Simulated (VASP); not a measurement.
# Si3Sb: single point with PBE

Si3Sb:

```
CELL_PARAMETERS angstrom
-1.95229 1.95229 4.94171
1.95229 -1.95229 4.94171
1.95229 1.95229 -4.94171
ATOMIC_POSITIONS crystal
Si 0.50000 0.50000 0.00000
Si 0.25000 0.75000 0.50000
Si 0.75000 0.25000 0.50000
Sb 0.00000 0.00000 0.00000
```

| Property | Result |
| --- | --- |
| Program | VASP 6.6.1 |
| Task | single point |
| Functional | PBE |
| Potentials or basis | VASP PAW PBE potentials, release 64 (Si, Sb) |
| Cutoff | 520 eV |
| k mesh | 16 × 16 × 16 |
| Occupations | gaussian, width 0.1 eV |
| Spin | no spin polarisation |

| Item | Value |
| --- | --- |
| Pressure | 0.0 GPa |
| Band gap on the k mesh | zero (an odd number of electrons rules out a gap without spin polarisation) |

Levels at points of the mesh, in eV from the Fermi level:
| k point | band 7 | band 8 | band 9 | band 10 | band 11 | band 12 |
| --- | --- | --- | --- | --- | --- | --- |
| (0.00, 0.00, 0.00) | -2.77 | -2.08 | -2.08 | 0.06 | 0.09 | 4.71 |
| (0.50, 0.00, 0.00) | -1.42 | -0.92 | 0.23 | 0.45 | 1.36 | 1.55 |
| (0.50, 0.50, 0.00) | -3.28 | -2.82 | -1.49 | -1.12 | 3.36 | 3.60 |
| (0.50, 0.50, 0.50) | 0.09 | 0.23 | 0.23 | 0.37 | 2.29 | 2.48 |

Wall time 5.7 min on 1 thread of Intel(R) Xeon(R) 6975P-C (Granite Rapids), with other jobs on the host, peak memory 0.55 GiB.

Caveat: spin-orbit coupling is left out, which moves the levels of the heavy elements; an odd number of electrons without spin polarisation forces a metal; a magnetic or distorted state may lie lower.
